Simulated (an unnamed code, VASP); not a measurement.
Y2Os in VASP and in the unnamed code

```
Y Os
1.0
     0.00000    3.38894    3.38894
     3.38894    0.00000    3.38894
     3.38894    3.38894    0.00000
Y Os
2 1
Direct
  0.25000 0.25000 0.25000
  0.75000 0.75000 0.75000
  0.00000 0.00000 0.00000
```

Change from the starting cell: species swapped into the Si2Ni type (Fm-3m, No. 225).

Alike in both runs: functional PBE; k mesh 6 × 6 × 6; occupations gaussian, width 0.1 eV; no spin polarisation.

The unnamed code relaxed the structure, and its values are those at the end. VASP's run is a single point on that final structure, the one shown.

|  | VASP | unnamed code |
| --- | --- | --- |
| version | VASP 6.6.1 | unnamed code |
| potentials or method | VASP PAW PBE potentials, release 64 (Y_sv, Os) | scalar-relativistic, plane waves, PAW |
| plane-wave cutoff (eV) | 600 | 420 |
| valence electrons in the cell | 30 | 38 |

|  | VASP | unnamed code | unnamed code less VASP |
| --- | --- | --- | --- |
| gap on the k mesh at the Fermi level (eV) | none | none | - |
| pressure (GPa) | -0.1 | 0.0 | +0.09 |

A gap of «none» marks a metal or a gap that the smearing closes. VASP's potentials hold 30 valence electrons a cell and the unnamed code's 38, so a difference there can come from the potentials and not from the codes.

Spin-orbit coupling is off throughout.

How long it took:

|  | VASP | unnamed code |
| --- | --- | --- |
| wall time | not given | 21 s |
| run on | 1 core | 1 thread |
| processor | Intel Xeon 8481C | Arm Neoverse N1 |
| launch command | `mpirun -np 1 vasp_std > vasp.out` | `dft run input.yaml --threads 1 --pin off --max-ram 2048MiB --backend cpu --events-out ev --progress --plain --runs-dir out` |

Each run was timed once on a shared host, so it is rough. The unnamed code's time covers its whole relaxation, of 7 steps. The unnamed code was a development build.
